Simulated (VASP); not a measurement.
Set up this calculation in VASP 6.6.1, as the native input.

- Task: relaxation of cell and atoms
- Functional: PBE
- Potentials or basis: VASP PAW PBE potentials, release 64 (Si)
- Cutoff: 500 eV
- k mesh: 10 × 10 × 10
- Occupations: gaussian, width 0.02 eV
- Spin: no spin polarisation
- Dipole correction: no
- Further INCAR settings: ALGO = Normal; EDIFF = 1e-07; IBRION = 2; EDIFFG = -0.002; NSW = 100; ISIF = 3

The structure of Si lies in POSCAR:

```
Si
1.0
    0.0000000000      2.7154705000      2.7154705000
    2.7154705000      0.0000000000      2.7154705000
    2.7154705000      2.7154705000      0.0000000000
Si
2
Direct
    0.0000000000      0.0000000000      0.0000000000
    0.2500000000      0.2500000000      0.2500000000
```

The input as run:

INCAR

```
PREC = Accurate
ENCUT = 500
EDIFF = 1E-7
ISMEAR = 0
SIGMA = 0.02
LREAL = F
LASPH = T
NELM = 120
ALGO = Normal
ISIF = 3
LWAVE = F
LCHARG = F
GGA = PE
IBRION = 2
NSW = 100
EDIFFG = -0.002
GGA_COMPAT = F
NELMIN = 4
```

KPOINTS

```
regular mesh
0
Gamma
  10 10 10
```

Potentials or basis: VASP PAW PBE potentials, release 64 (Si).

Launch:

```bash
$ cat potpaw_PBE.64/Si/POTCAR > POTCAR
$ mpirun -np 1 vasp_std > vasp.out
```

It gave:

| Property | Result |
| --- | --- |
| Relaxed volume | 20.44 Å³/atom |
| Relaxed cell | a = 3.867 Å, b = 3.867 Å, c = 3.867 Å, α = 60.00°, β = 60.00°, γ = 60.00° |
| Space group after relaxing (to 0.1 Å) | Fd-3m (No. 227) |
| Energy gained by relaxing | 2.5 meV/atom |
| Ionic steps | 3 |
| Pressure after relaxing | 0.0 GPa |
| Band gap on the k mesh | 0.62 eV (least direct gap 2.56 eV) |

It took 56 s on 1 thread of Intel(R) Xeon(R) Processor (Emerald Rapids), on a shared host, peak memory 0.15 GiB.
